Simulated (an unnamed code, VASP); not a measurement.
## One calculation of AlGaAs2, two programs

Contents of INCAR:

```
SYSTEM = AlGaAs2
  ALGO = Normal
  EDIFF = 1E-6
  ENCUT = 500
  GGA = PS
  GGA_COMPAT = .FALSE.
  ISIF = 2
  ISMEAR = 0
  LASPH = .TRUE.
  LCHARG = .FALSE.
  LREAL = .FALSE.
  LWAVE = .FALSE.
  NBANDS = 21
  NELM = 120
  PREC = Accurate
  SIGMA = 0.05
```

File KPOINTS:

```
k-points
0
G
  12 12 12
  0 0 0
```

Contents of POSCAR:

```
AlGaAs2
1.0
    2.0056614335      1.1579691685      6.5458783057
   -2.0056614335      1.1579691685      6.5458783057
    0.0000000000     -2.3159383371      6.5458783057
Al Ga As
1 1 2
Direct
    1.0099434058      1.0099434058      1.0099434058
    0.5000419600      0.5000419600      0.5000419600
    0.1224921750      0.1224921750      0.1224921750
    0.6240341925      0.6240341925      0.6240341925
```

Input for the unnamed code:

```yaml
crystal:
  lattice:
    - [2.0056614335, 1.1579691685, 6.5458783057]
    - [-2.0056614335, 1.1579691685, 6.5458783057]
    - [0.0, -2.3159383371, 6.5458783057]
  atoms:
    - { symbol: Al, position: [1.0099434058, 1.0099434058, 1.0099434058] }
    - { symbol: Ga, position: [0.50004196, 0.50004196, 0.50004196] }
    - { symbol: As, position: [0.122492175, 0.122492175, 0.122492175] }
    - { symbol: As, position: [0.6240341925, 0.6240341925, 0.6240341925] }
basis:
  ecutwfc: 420
kpoints:
  mp_grid: { grid: [12, 12, 12] }
hamiltonian:
  xc: pbesol
scf:
  occupations: { method: gaussian, width: 0.05 }
output:
  forces: true
  stress: true
  eigenvalues: true
```

Change from the starting cell: mode 12 (358.0 1/cm) frozen in, largest displacement +0.200 Å.

Alike in both runs: task single point; functional PBEsol; k mesh 12 × 12 × 12; occupations gaussian, width 0.05 eV; no spin polarisation.

|  | VASP | unnamed code |
| --- | --- | --- |
| version | VASP 6.6.1 | unnamed code |
| potentials or method | VASP PAW PBE potentials, release 64 (Al, Ga_d, As) | scalar-relativistic, plane waves, PAW |
| plane-wave cutoff (eV) | 500 | 420 |
| valence electrons in the cell | 26 | 46 |

VASP gave:

```
gap on the k mesh at the Fermi level (eV)                     : 0.38
least direct gap on the mesh (eV)                             : 0.38
pressure (GPa)                                                : 1.3
traceless stress, the component that is largest in VASP (GPa) : 6.18
rms of the force components (eV/Å)                            : 1.365
```

What did the unnamed code give for the same quantities?

gap on the k mesh at the Fermi level (eV): 0.36; least direct gap on the mesh (eV): 0.36; pressure (GPa): 1.1; traceless stress, the component that is largest in VASP (GPa): 6.06; rms of the force components (eV/Å): 1.350.

VASP's potentials were made for PBE, not for PBEsol. Atom by atom the forces differ by 0.016 eV/Å (rms over components). VASP's potentials hold 26 valence electrons a cell and the unnamed code's 46, so a difference there can come from the potentials and not from the codes.

How long it took:

|  | unnamed code | VASP |
| --- | --- | --- |
| wall time | 15 s | not given |
| run on | 2 threads | 1 core |
| processor | Intel Xeon Platinum 8124M (Skylake/Cascade Lake) | virtual AMD Turin |
| launch command | `dft run input.yaml --threads 2 --pin off --max-ram 5120MiB --backend cpu --events-out ev --progress --plain --runs-dir out` | `mpirun -np 1 vasp_std > vasp.out` |

Each run was timed once on a host shared with other jobs, which can slow it. A run may also have computed things that aren't shown. The unnamed code was a development build. These times show the scale of the cost.
